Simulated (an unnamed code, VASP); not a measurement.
One calculation of BN, two programs

Contents of INCAR:

```
SYSTEM = BN
PREC = Accurate ; ENCUT = 520
EDIFF = 1E-6 ; ISMEAR = 0
SIGMA = 0.02 ; LREAL = .False.
LASPH = .True. ; NELM = 120
ALGO = Normal ; ISIF = 2
LWAVE = .False. ; LCHARG = .False.
LDIPOL = .True. ; IDIPOL = 3
DIPOL = 0.5 0.5 0.500 ; GGA = CA
NBANDS = 11 ; GGA_COMPAT = .False.
NELMDL = -8
```

File KPOINTS:

```
regular mesh
0
Gamma
  12 12 1
  0 0 0
```

The input POSCAR:

```
BN
1.0
    2.3490000000      0.0000000000      0.0000000000
   -1.1745000000      2.0342936735      0.0000000000
    0.0000000000      0.0000000000     28.0000000000
B N
1 1
Direct
    0.3333333333      0.6666666667      0.5000000000
    0.6666666667      0.3333333333      0.5000000000
```

Input for the unnamed code:

```yaml
crystal:
  lattice:
    - [2.349, 0.0, 0.0]
    - [-1.1745, 2.0342936735, 0.0]
    - [0.0, 0.0, 28.0]
  atoms:
    - { symbol: B, position: [0.3333333333, 0.6666666667, 0.5] }
    - { symbol: "N", position: [0.6666666667, 0.3333333333, 0.5] }
  periodic: [true, true, false]
basis:
  ecutwfc: 420
kpoints:
  mp_grid: { grid: [12, 12, 1] }
hamiltonian:
  xc: lda
scf:
  occupations: { method: gaussian, width: 0.02 }
output:
  forces: true
  stress: true
  eigenvalues: true
```

Alike in both runs: task single point; functional LDA; k mesh 12 × 12 × 1; occupations gaussian, width 0.02 eV; no spin polarisation.

|  | VASP | unnamed code |
| --- | --- | --- |
| version | VASP 6.6.1 | unnamed code |
| potentials or method | VASP PAW LDA potentials, release 64 (B, N), cutoff 520 eV | scalar-relativistic, plane waves, PAW |
| valence electrons in the cell | 8 | 8 |

|  | VASP | unnamed code | unnamed code less VASP |
| --- | --- | --- | --- |
| gap on the k mesh at the Fermi level (eV) | 4.55 | 4.56 | +0.011 |
| least direct gap on the mesh (eV) | 5.02 | 5.03 | +0.013 |

LDA's correlation is that of Perdew and Zunger in VASP and of Perdew and Wang (1992) in the unnamed code.

Cost of the runs:

- unnamed code: 1.8 s of wall time on 1 thread of an Intel Xeon 6975P-C (Granite Rapids), started by `dft run input.yaml --threads 1 --pin off --max-ram 3072MiB --backend cpu --events-out ev --progress --plain --runs-dir out`.

Each time is that of a single run on a shared host, so it is rough. A run may also have computed things that aren't shown. The unnamed code was a development build.
